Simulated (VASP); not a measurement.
The system is SiRu (rocksalt type).

```
CELL_PARAMETERS angstrom
0.00000 2.49084 2.49084
2.49084 0.00000 2.49084
2.49084 2.49084 0.00000
ATOMIC_POSITIONS crystal
Ru 0.00000 0.00000 0.00000
Si 0.50000 0.50000 0.50000
```

Base run:

| Item | Value |
| --- | --- |
| Program | VASP 6.6.1 |
| Functional | PBE |
| Potentials or basis | VASP PAW PBE potentials, release 64 (Ru_pv, Si) |
| Cutoff | 400 eV |
| k mesh | 12 × 12 × 12 |
| Occupations | fermi-dirac, width 0.08 eV |
| Spin | no spin polarisation |

Its results: band gap on the k mesh zero (bands 9 and 10 overlap by 0.28 eV); pressure -9.9 GPa.

Question: The run is repeated on the same cell with these changes: cutoff from 400 eV to 500 eV; further incar settings from ALGO = Normal; EDIFF = 1e-08; NBANDS = 16 to ALGO = Normal; EDIFF = 1e-06; NBANDS = 16. What comes out?

Answer: Band gap on the k mesh zero (bands 9 and 10 overlap by 0.28 eV); pressure -9.4 GPa.

Caveats: the cell stands under tension.

Timing: of two timed runs behind this (inputs of 2 atoms), the shorter took 20 s of wall time and the longer 26 s, on one MPI rank of AMD EPYC 7R13 (Zen 3). For example: PBE single point, 26 s. Launch command: `mpirun -np 1 vasp_std > vasp.out`. The hosts were shared, so the times are rough.
